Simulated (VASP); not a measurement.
# CO in VASP: further runs, part 2 of 2

VASP 6.6.1. Earlier steps stand in the parts before.

### 3 Single point, r2SCAN+D3(BJ)

Contents of POSCAR:

```
CO
1.0
    7.7417530000      0.0000000000      0.0000000000
    0.0000000000      7.7417530000      0.0000000000
    0.0000000000      0.0000000000      7.7417530000
O C
8 8
Direct
    0.7678751828      0.7407495434      0.5353826194
    0.9278260363      0.5315591960      0.8615232235
    0.2353472140      1.1063514943      0.6186324984
    0.1580520588      0.0063551498      0.1074821168
    0.1940904082      0.3619335311      0.3582134434
    0.6442856030      0.4648430401      0.1584137339
    0.6486515393      0.9376300174      0.9989210454
    0.6523587100      0.2446861841      0.5857588068
    0.8660312464      0.7349756573      0.4261696285
    1.0568924118      0.6096035355      0.8717405477
    0.2948169491      0.9936896721      0.6870278605
    0.0497949237      0.0078147675     -0.0009687728
    0.2899214170      0.4372136388      0.4226045445
    0.7164010528      0.3611455958      0.0883779165
    0.6445826934      0.8458032696      0.8927306257
    0.5553264228      0.3196562846      0.5150254729
```

Contents of INCAR.step1:

```
SYSTEM = CO
PREC = Accurate
ENCUT = 520
ISMEAR = -1
SIGMA = 0.002
LREAL = Auto
LASPH = .True.
NELM = 100
NBANDS = 54
GGA = PE
ALGO = Normal
EDIFF = 1E-4
LWAVE = .True.
LCHARG = .False.
```

Contents of INCAR.step2:

```
SYSTEM = CO
PREC = Accurate
ENCUT = 520
EDIFF = 1E-6
ISMEAR = -1
SIGMA = 0.002
LREAL = Auto
LASPH = .True.
NELM = 100
ALGO = Normal
ISIF = 2
LWAVE = .False.
LCHARG = .True.
METAGGA = R2SCAN
LMIXTAU = .True.
IVDW = 12
VDW_S6 = 1.0
VDW_S8 = 0.78981345
VDW_A1 = 0.49484001
VDW_A2 = 5.73083694
LELF = .True.
LVHAR = .True.
NBANDS = 54
ISTART = 1
```

Contents of KPOINTS:

```
regular mesh
0
Gamma
  1 1 1
  0 0 0
```

Potentials or basis: VASP PAW PBE potentials, release 64 (O, C).

Run with:

```sh
> cat potpaw_PBE.64/O/POTCAR potpaw_PBE.64/C/POTCAR > POTCAR
> cp INCAR.step1 INCAR
> mpirun -np 1 vasp_gam > vasp.out
> cp INCAR.step2 INCAR
> mpirun -np 1 vasp_gam > vasp.out
```

OUTCAR:

```text
SYSTEM = CO
   PREC = Accurate
   ENCUT = 520
   EDIFF = 1E-6
   ISMEAR = -1
   LREAL = Auto
   LASPH = .True.
   NELM = 100
   ISIF = 2
   METAGGA = R2SCAN
   IVDW = 12
   ISTART = 1
 IVDW          = 12

 ion  position               nearest neighbor table
   1  0.768  0.741  0.535-   9 1.14
   2  0.928  0.532  0.862-  10 1.17
   3  0.235  0.106  0.619-  11 1.12
[... 273 lines left out ...]
  -------------------------------------------------------------------------------------
  Total       5.87622    10.98769     7.03227    -2.21823     4.15480     3.10766
  in kB      20.29039    37.94015    24.28221    -7.65947    14.34640    10.73066
  external pressure =       27.50 kB  Pullay stress =        0.00 kB

 VOLUME and BASIS-vectors are now :
 -----------------------------------------------------------------------------
  energy-cutoff  :      520.00
  volume of cell :      464.00
      direct lattice vectors                 reciprocal lattice vectors
     7.741753000  0.000000000  0.000000000     0.129169711  0.000000000  0.000000000
     0.000000000  7.741753000  0.000000000     0.000000000  0.129169711  0.000000000
     0.000000000  0.000000000  7.741753000     0.000000000  0.000000000  0.129169711

 POSITION                                       TOTAL-FORCE (eV/Angst)
 -----------------------------------------------------------------------------------
      5.94470      5.73470      4.14480         0.267354     -0.043930     -0.423408
      7.18300      4.11520      6.66970         3.300828      1.990259      0.109136
      1.82200      0.82335      4.78930        -0.870962      1.483667     -0.907643
      1.22360      0.04920      0.83210        -3.663546      0.087001     -3.609335
      1.50260      2.80200      2.77320        -7.462042     -6.389968     -5.348396
      4.98790      3.59870      1.22640        -1.117583      1.691695      1.018403
[... 8 lines left out ...]
      4.99020      6.54800      6.91130        -0.248235     -4.506829     -5.066851
      4.29920      2.47470      3.98720        -2.316606      2.088945     -2.671233
 -----------------------------------------------------------------------------------
    total drift:                                0.000476      0.004488      0.012049

  FREE ENERGIE OF THE ION-ELECTRON SYSTEM (eV)
  ---------------------------------------------------
  free  energy   TOTEN  =      -130.6249641308 eV

  energy  without entropy=     -130.6249641308  energy(sigma->0) =     -130.62496413
```

OUTCAR.step1:

```text
SYSTEM = CO
   PREC = Accurate
   ENCUT = 520
   ISMEAR = -1
   LREAL = Auto
   LASPH = .True.
   NELM = 100
[... 297 lines left out ...]
      4.98790      3.59870      1.22640        -1.593400      2.344410      1.477145
[... 8 lines left out ...]
      4.99020      6.54800      6.91130        -0.301577     -5.096856     -5.774103
      4.29920      2.47470      3.98720        -3.041609      2.666091     -3.165641
 -----------------------------------------------------------------------------------
    total drift:                               -0.008495      0.007300      0.015013

  FREE ENERGIE OF THE ION-ELECTRON SYSTEM (eV)
  ---------------------------------------------------
  free  energy   TOTEN  =      -116.6288271646 eV

  energy  without entropy=     -116.6288271646  energy(sigma->0) =     -116.62882716
```

OSZICAR.step1:

```text
N       E                     dE             d eps       ncg     rms          rms(c)
DAV:   1     0.742094315830E+03    0.74209E+03   -0.38933E+04   108   0.127E+03
DAV:   2    -0.374448141034E+02   -0.77954E+03   -0.74876E+03   152   0.316E+02
DAV:   3    -0.122224667420E+03   -0.84780E+02   -0.84273E+02   128   0.115E+02
DAV:   4    -0.123913026669E+03   -0.16884E+01   -0.16812E+01   138   0.182E+01
DAV:   5    -0.123954422529E+03   -0.41396E-01   -0.41350E-01   160   0.246E+00    0.206E+01
DAV:   6    -0.117996135123E+03    0.59583E+01   -0.16241E+01   122   0.193E+01    0.108E+01
DAV:   7    -0.116896799207E+03    0.10993E+01   -0.15738E+00   136   0.678E+00    0.558E+00
DAV:   8    -0.116645723673E+03    0.25108E+00   -0.13766E+00   128   0.463E+00    0.154E+00
DAV:   9    -0.116631306816E+03    0.14417E-01   -0.83378E-02   152   0.128E+00    0.637E-01
DAV:  10    -0.116629286660E+03    0.20202E-02   -0.21329E-02   136   0.582E-01    0.180E-01
DAV:  11    -0.116628910543E+03    0.37612E-03   -0.20872E-03   160   0.202E-01    0.812E-02
DAV:  12    -0.116628827165E+03    0.83379E-04   -0.43834E-04   136   0.103E-01
   1 F= -.11662883E+03 E0= -.11662883E+03  d E =-.838370E-15
```

Run time: 4.1 min. Hardware: 1 thread of AMD EPYC 7R43 (Zen 3), shared host; peak memory 0.47 GiB.

Results:

```
Free energy                : -130.6250 eV
Pressure                   : 2.8 GPa
Largest force              : 11.186 eV/Å
Dispersion energy per atom : -0.024 eV
```

Forces in eV/Å, atoms in the order of the input:
```
O    0.267 -0.044 -0.423
O    3.301  1.990  0.109
O   -0.871  1.484 -0.908
O   -3.664  0.087 -3.609
O   -7.462 -6.390 -5.348
O   -1.118  1.692  1.018
O    0.107  4.496  5.240
O    3.771 -2.925  3.036
C   -0.229  0.024  0.254
C   -3.125 -1.940 -0.237
C    0.829 -1.627  0.925
C    3.713 -0.056  3.702
C    6.030  7.393  4.935
C    1.015 -1.765 -0.955
C   -0.248 -4.507 -5.067
C   -2.317  2.089 -2.671
```

Caveat: the k points lie up to 0.81 Å⁻¹ apart, too coarse for converged energies, forces and pressures; the atoms stand as in a frame of molecular dynamics; the PAW data sets were made with another functional, which shifts forces and pressure a little.

### 4 Single point, r2SCAN+D3(BJ)

Contents of POSCAR:

```
CO
1.0
    7.7417530000      0.0000000000      0.0000000000
    0.0000000000      7.7417530000      0.0000000000
    0.0000000000      0.0000000000      7.7417530000
O C
8 8
Direct
    0.7840730646      0.7435525262      0.5192622394
    0.9884970497      0.5218456337      0.9318561313
    0.2404623346      1.0490776443      0.6029383784
    0.1072883622      0.0985694067      0.1497076954
    0.2529013778      0.4720248760      0.3170212225
    0.6808664653      0.4407141380      0.1845576835
    0.6612068352      0.8332479737      0.9858878215
    0.7643746836      0.2400231575      0.5949556903
    0.8588623274      0.7988242456      0.4090675587
    1.0630279731      0.6246647239      0.8592756705
    0.2813832991      0.9171824521      0.5465816334
    0.0078922694      0.0706687491      0.0391125886
    0.1526527648      0.4926791129      0.4209382552
    0.6467656615      0.3060030461      0.1604804493
    0.5988307816      0.8982203385      0.8781086144
    0.6805306240      0.3332966061      0.6670711401
```

Contents of INCAR.step1:

```
PREC     = Accurate       # precision mode
ENCUT    = 580            # plane-wave cutoff, eV
ISMEAR   = -1             # smearing method
SIGMA    = 0.05           # smearing width, eV
LREAL    = False          # projectors in reciprocal space
LASPH    = True           # aspherical terms in the spheres
NELM     = 120            # most SCF steps
NBANDS   = 54             # bands
GGA      = PE             # functional
ALGO     = Normal         # electronic algorithm
EDIFF    = 1E-5           # SCF threshold, eV
LWAVE    = True           # write WAVECAR
LCHARG   = False          # write CHGCAR
GGA_COMPAT= False
```

Contents of INCAR.step2:

```
PREC     = Accurate       # precision mode
ENCUT    = 580            # plane-wave cutoff, eV
EDIFF    = 1E-6           # SCF threshold, eV
ISMEAR   = -1             # smearing method
SIGMA    = 0.05           # smearing width, eV
LREAL    = False          # projectors in reciprocal space
LASPH    = True           # aspherical terms in the spheres
NELM     = 120            # most SCF steps
ALGO     = Normal         # electronic algorithm
ISIF     = 2              # what is computed and relaxed
LWAVE    = False          # write WAVECAR
LCHARG   = False          # write CHGCAR
METAGGA  = R2SCAN         # meta-GGA
LMIXTAU  = True         
IVDW     = 12             # dispersion correction
VDW_S6   = 1.0          
VDW_S8   = 0.78981345   
VDW_A1   = 0.49484001   
VDW_A2   = 5.73083694   
NBANDS   = 54             # bands
ISTART   = 1            
GGA_COMPAT= False
```

Contents of KPOINTS:

```
Automatic mesh
0
Gamma
  1 1 1
```

Run with:

```sh
> cat potpaw_PBE.64/O/POTCAR potpaw_PBE.64/C/POTCAR > POTCAR
> cp INCAR.step1 INCAR
> mpirun -np 1 vasp_gam > vasp.out
> cp INCAR.step2 INCAR
> mpirun -np 1 vasp_gam > vasp.out
```

Wall time 5 min (1 thread of Intel Xeon 8481C, shared host); peak memory 0.62 GiB.

The run converged. Its results:

```
Free energy                : -132.0019 eV
Pressure                   : 1.1 GPa
Largest force              : 6.745 eV/Å
Dispersion energy per atom : -0.024 eV
```

Forces on the atoms (eV/Å):
```
O   -1.251 -0.899  1.818
O   -0.148 -0.248  0.140
O    0.600 -1.966 -0.840
O   -2.531 -0.700 -2.814
O    0.474 -0.083 -0.468
O    1.441  5.747  1.055
O    2.971 -3.164  5.163
O    1.095 -1.210 -0.947
C    1.224  0.921 -1.819
C    0.172  0.261 -0.132
C   -0.610  1.986  0.819
C    2.583  0.731  2.799
C   -0.456  0.044  0.458
C   -1.460 -5.752 -1.042
C   -3.008  3.136 -5.146
C   -1.096  1.195  0.957
```

Stress tensor (GPa, compression positive):
```
 0.27 -0.02 -0.45
-0.02  2.04 -1.08
-0.45 -1.08  1.10
```

Levels at points of the mesh, in eV from the Fermi level:
| k point | band 37 | band 38 | band 39 | band 40 | band 41 | band 42 | band 43 | band 44 |
| --- | --- | --- | --- | --- | --- | --- | --- | --- |
| (0.00, 0.00, 0.00) | -1.48 | -1.41 | -1.33 | -1.26 | 5.54 | 5.59 | 5.71 | 5.81 |

Caveat: the k points lie up to 0.81 Å⁻¹ apart, too coarse for converged energies, forces and pressures; the PAW data sets were made with another functional, which shifts forces and pressure a little.

### 5 The runs side by side

| cell | cutoff (eV) | smearing | pressure (GPa) | largest force (eV/Å) |
| --- | --- | --- | --- | --- |
| as given, atomic positions A | 520 | fermi-dirac 0.002 eV | 3.8 | 13.04 |
| as given, atomic positions B | 520 | fermi-dirac 0.002 eV | 2.8 | 11.19 |
| as given, atomic positions C | 580 | fermi-dirac 0.05 eV | 1.1 | 6.74 |

Alike in all rows: task single point; level r2SCAN+D3(BJ); potentials or basis VASP PAW PBE potentials, release 64 (O, C); no spin polarisation; k mesh 1 × 1 × 1.

Caveats: all runs use coarse meshes; the PAW data sets were made with another functional, which shifts forces and pressure a little; the atoms stand as in a frame of molecular dynamics (at least some runs).

Absolute energies hang on the potentials; compare differences alone.
